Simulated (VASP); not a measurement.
Write the native input for VASP 6.6.1 that does the following.

```
Task                   : single point
Functional             : PBEsol
Potentials or basis    : VASP PAW PBE potentials, release 64 (Al, Ru_pv)
Cutoff                 : 520 eV
k mesh                 : 16 × 16 × 16
Occupations            : gaussian, width 0.15 eV
Spin                   : no spin polarisation
Dipole correction      : no
Further INCAR settings : ALGO = Fast; EDIFF = 1e-07; NBANDS = 16
```

The structure of AlRu lies in POSCAR:

```
AlRu
1.0
    3.0663900000      0.0000000000      0.0000000000
    0.0000000000      3.0663900000      0.0000000000
    0.0000000000      0.0000000000      2.8420200000
Al Ru
1 1
Direct
    0.0000000000      0.0000000000      0.0000000000
    0.5000000000      0.5000000000      0.5000000000
```

This cell differs from its parent crystal: strain +0.025 along x and y, -0.050 along z.

One way to write it, as run:

INCAR

```
SYSTEM = AlRu
ALGO = Fast
EDIFF = 1E-7
ENCUT = 520
GGA = PS
ISIF = 2
ISMEAR = 0
LASPH = .TRUE.
LCHARG = .FALSE.
LREAL = .FALSE.
LWAVE = .FALSE.
NBANDS = 16
NELM = 80
PREC = Accurate
SIGMA = 0.15
```

KPOINTS

```
k-points
0
G
  16 16 16
  0 0 0
```

Potentials or basis: VASP PAW PBE potentials, release 64 (Al, Ru_pv).

Command:

```bash
$ cat potpaw_PBE.64/Al/POTCAR potpaw_PBE.64/Ru_pv/POTCAR > POTCAR
$ mpirun -np 1 vasp_std > vasp.out
```

It gave:

* Pressure: -2.1 GPa
* Band gap on the k mesh: zero (an odd number of electrons rules out a gap without spin polarisation)

Caveat: the cell differs from its parent crystal (strain +0.025 along x and y, -0.050 along z); the stress differs along the axes, from -7 to 7 GPa; the PAW data sets were made with another functional, which shifts forces and pressure a little.

Run time: 94 s on 1 thread of Intel(R) Xeon(R) 6975P-C (Granite Rapids), with other jobs on the host, peak memory 0.27 GiB.
